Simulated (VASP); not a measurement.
# MgC2 (P4_2/mnm) in VASP: further runs, part 2 of 2

VASP 6.6.1. The steps go on from the part before.

**3. Relaxation of cell and atoms, PBE**

This run uses another cell than the first one, of 12.98 Å³/atom.

INCAR reads:

```
ALGO = Normal
EDIFF = 1E-7
EDIFFG = -0.03
ENCUT = 600
GGA = PE
GGA_COMPAT = F
IBRION = 2
ISIF = 3
ISMEAR = 0
LASPH = T
LCHARG = F
LREAL = F
LWAVE = F
NELM = 120
NELMIN = 4
NSW = 80
PREC = Accurate
SIGMA = 0.01
```

KPOINTS reads:

```
k-points
0
Gamma
  4 4 5
```

POSCAR reads:

```
MgC2
1.0
    4.9300000000      0.0000000000      0.0000000000
    0.0000000000      4.9300000000      0.0000000000
    0.0000000000      0.0000000000      3.2045000000
Mg C
2 4
Direct
    0.0000000000      0.0000000000      0.0000000000
    0.5000000000      0.5000000000      0.5000000000
    0.3050000000      0.3050000000      0.0000000000
    0.1950000000      0.8050000000      0.5000000000
    0.6950000000      0.6950000000      0.0000000000
    0.8050000000      0.1950000000      0.5000000000
```

Potentials or basis: VASP PAW PBE potentials, release 64 (Mg, C).

Started as:

```
$ cat potpaw_PBE.64/Mg/POTCAR potpaw_PBE.64/C/POTCAR > POTCAR
$ mpirun -np 1 vasp_std > vasp.out
```

OUTCAR:

```text
EDIFF = 1E-7
   EDIFFG = -0.03
   ENCUT = 600
   GGA = PE
   IBRION = 2
   ISIF = 3
   ISMEAR = 0
   LASPH = T
   LREAL = F
   NELM = 120
   NELMIN = 4
   NSW = 80
   PREC = Accurate

 ion  position               nearest neighbor table
   1  0.000  0.000  0.000-   4 2.10   6 2.10   4 2.10   6 2.10   5 2.13   3 2.13
   2  0.500  0.500  0.500-   3 2.10   5 2.10   3 2.10   5 2.10   4 2.13   6 2.13
   3  0.305  0.305  0.000-   2 2.10   2 2.10   1 2.13
   4  0.195  0.805  0.500-   1 2.10   1 2.10   2 2.13
   5  0.695  0.695  0.000-   2 2.10   2 2.10   1 2.13
   6  0.805  0.195  0.500-   1 2.10   1 2.10   2 2.13

  LATTYP: Found a simple tetragonal cell.
 ALAT       =     4.9300000000
 C/A-ratio  =     0.6500000000

  Lattice vectors:

 A1 = (   4.9300000000,   0.0000000000,   0.0000000000)
 A2 = (   0.0000000000,   4.9300000000,   0.0000000000)
 A3 = (   0.0000000000,   0.0000000000,   3.2045000000)

Analysis of symmetry for initial positions (statically):
=====================================================================
 Subroutine PRICEL returns:
 Original cell was already a primitive cell.

 Routine SETGRP: Setting up the symmetry group for a
 simple tetragonal supercell.

 Subroutine GETGRP returns: Found 16 space group operations
 (whereof  8 operations were pure point group operations)
 out of a pool of 16 trial point group operations.

The static configuration has the point symmetry D_2h.
 The point group associated with its full space group is D_4h.

Analysis of symmetry for dynamics (positions and initial velocities):
=====================================================================
 Subroutine PRICEL returns:
 Original cell was already a primitive cell.

 Routine SETGRP: Setting up the symmetry group for a
 simple tetragonal supercell.

 Subroutine GETGRP returns: Found 16 space group operations
 (whereof  8 operations were pure point group operations)
 out of a pool of 16 trial point group operations.

The dynamic configuration has the point symmetry D_2h.
 The point group associated with its full space group is D_4h.

 Subroutine INISYM returns: Found 16 space group operations
 (whereof  8 operations are pure point group operations),
 and found     1 'primitive' translations

----------------------------------------------------------------------------------------

                                     Primitive cell

  volume of cell :      77.8851

[... 147 lines left out ...]
  Total        2.6441792      2.6441792      8.0302488      0.0000000      0.0000000      0.0000000
  in kB       54.3935437     54.3935437    165.1906528      0.0000000      0.0000000      0.0000000
  external PRESSURE =      91.3259134 kB  Pullay stress =       0.0000000 kB
[... 101 lines left out ...]
  FREE ENERGIE OF THE ION-ELECTRON SYSTEM (eV)
  ---------------------------------------------------
  free  energy   TOTEN  =       -21.3329423060 eV

  energy  without entropy=      -21.3310672006  energy(sigma->0) =      -21.33200475

 E-fermi :   1.5901     XC(G=0):  -9.3964

 val. band max:        1.5140493738   @ k =   0.2500   0.2500   0.0000
 cond. band min:       6.6417254470   @ k =   0.0000   0.0000   0.0000
 fundamental gap:      5.1276760732
 Fermi energy:         1.5900852342

 k-point     1 :       0.0000    0.0000    0.0000
  band No.  band energies     occupation
      1     -11.9988      2.00000
      2     -11.4960      2.00000
      3      -3.6563      2.00000
      4      -2.2449      2.00000
      5      -2.2449      2.00000
      6      -1.8453      2.00000
      7      -1.6167      2.00000
      8      -0.4320      2.00000
      9       0.9671      2.00000
     10       0.9671      2.00000
     11       6.6417      0.00000
     12       8.4133      0.00000
     13      11.2591      0.00000
     14      11.2591      0.00000
[... 275 lines left out ...]
      1     -11.2237      2.00000
      2     -11.2237      2.00000
      3      -3.7935      2.00000
      4      -3.7935      2.00000
      5      -1.9126      2.00000
      6      -1.9126      2.00000
      7      -1.7367      2.00000
      8      -1.7367      2.00000
      9       1.5054      2.00000
     10       1.5054      2.00000
     11       7.9291      0.00000
     12       7.9291      0.00000
     13       8.2605      0.00000
     14       8.2605      0.00000

[... ionic steps 4 to 29 ...]

--------------------------------------- Ionic step       30  -------------------------------------------

 number of electron      20.0000002 magnetization

------------------------ aborting loop because EDIFF is reached ----------------------------------------
[... 75 lines left out ...]
--------------------------------------- Ionic step       32  -------------------------------------------

 number of electron      20.0000002 magnetization

 Free energy of the ion-electron system (eV)
  ---------------------------------------------------
  ext. energy  EPLUGINS =         0.00000000
  ---------------------------------------------------
  free energy    TOTEN  =       -37.19329208 eV

  energy without entropy =      -37.19329208  energy(sigma->0) =      -37.19329208

 E-fermi :   1.3927     XC(G=0):  -9.6601

 val. band max:        1.3213894798   @ k =   0.5000   0.5000   0.4000
 cond. band min:       3.7487715532   @ k =   0.0000   0.0000   0.0000
 fundamental gap:      2.4273820734
 Fermi energy:         1.3927300973

 k-point     1 :       0.0000    0.0000    0.0000
  band No.  band energies     occupation
      1     -11.7427      2.00000
      2     -10.7647      2.00000
      3      -2.2235      2.00000
      4      -1.8455      2.00000
      5      -1.8455      2.00000
      6      -1.6676      2.00000
      7       0.1532      2.00000
      8       0.7905      2.00000
      9       0.9497      2.00000
     10       0.9497      2.00000
     11       3.7488      0.00000
     12       6.7962      0.00000
     13       6.7962      0.00000
     14       6.8153      0.00000
[... 320 lines left out ...]
  FREE ENERGIE OF THE ION-ELECTRON SYSTEM (eV)
  ---------------------------------------------------
  free  energy   TOTEN  =       -37.1932920806 eV

  energy  without entropy=      -37.1932920806  energy(sigma->0) =      -37.19329208

 reached required accuracy - stopping structural energy minimisation
```

OSZICAR:

```text
N       E                     dE             d eps       ncg     rms          rms(c)
DAV:   1     0.676493641515E+02    0.67649E+02   -0.97786E+03   504   0.137E+03
DAV:   2    -0.156463694464E+02   -0.83296E+02   -0.81137E+02   696   0.202E+02
DAV:   3    -0.209142536615E+02   -0.52679E+01   -0.51962E+01   544   0.504E+01
[... 313 lines left out ...]
DAV:   2    -0.371932960477E+02    0.27076E-04   -0.69281E-05   570   0.555E-02    0.113E-02
DAV:   3    -0.371932924234E+02    0.36244E-05   -0.27559E-05   576   0.319E-02    0.308E-03
DAV:   4    -0.371932922116E+02    0.21173E-06   -0.13841E-06   558   0.759E-03    0.155E-03
DAV:   5    -0.371932920888E+02    0.12283E-06   -0.62991E-08   252   0.210E-03    0.243E-04
DAV:   6    -0.371932920806E+02    0.81910E-08   -0.73638E-09   252   0.728E-04
  32 F= -.37193292E+02 E0= -.37193292E+02  d E =-.991993E-04
```

CONTCAR:

```text
MgC2
   1.00000000000000
     3.9674896362458423    0.0000000000000000    0.0000000000000000
    -0.0000000000000000    3.9674896362458414    0.0000000000000000
     0.0000000000000000    0.0000000000000000    4.7703770103491081
  Mg              C
     2     4
Direct
     0.0000000000000000    0.0000000000000000    0.0000000000000000
     0.5000000000000000    0.5000000000000000    0.5000000000000000
     0.3881012459392799    0.3881012459392799    0.0000000000000000
     0.1118987540607201    0.8881012459392796    0.5000000000000000
     0.6118987540607204    0.6118987540607203    0.0000000000000000
     0.8881012459392796    0.1118987540607201    0.5000000000000000

  0.00000000E+00  0.00000000E+00  0.00000000E+00
  0.00000000E+00  0.00000000E+00  0.00000000E+00
  0.00000000E+00  0.00000000E+00  0.00000000E+00
  0.00000000E+00  0.00000000E+00  0.00000000E+00
  0.00000000E+00  0.00000000E+00  0.00000000E+00
  0.00000000E+00  0.00000000E+00  0.00000000E+00
```

It took 8 min on 1 thread of Intel Xeon (Emerald Rapids), shared host; peak memory 0.23 GiB.

Results:

```yaml
Free_energy: -37.1933 eV
Relaxed_volume: 12.52 Å³/atom
Relaxed_cell: a = 3.967 Å, b = 3.967 Å, c = 4.770 Å, α = 90.00°, β = 90.00°, γ = 90.00°
Space_group_after_relaxing_to_0.1_Å: P4_2/mnm (No. 136)
Pressure_after_relaxing: 0.2 GPa
Band_gap_on_the_k_mesh: 2.43 eV (least direct gap 2.80 eV)
```

Stress tensor (GPa, compression positive):
```
0.18 0.00 0.00
0.00 0.18 0.00
0.00 0.00 0.36
```

Final structure:
```
Mg C
1.0
     3.96749    0.00000    0.00000
     0.00000    3.96749    0.00000
     0.00000    0.00000    4.77038
Mg C
2 4
Direct
  0.00000 0.00000 0.00000
  0.50000 0.50000 0.50000
  0.38810 0.38810 0.00000
  0.11190 0.88810 0.50000
  0.61190 0.61190 0.00000
  0.88810 0.11190 0.50000
```

Caveat: a cell axis changed by over 15 % at a fixed basis, so the end point is rough.
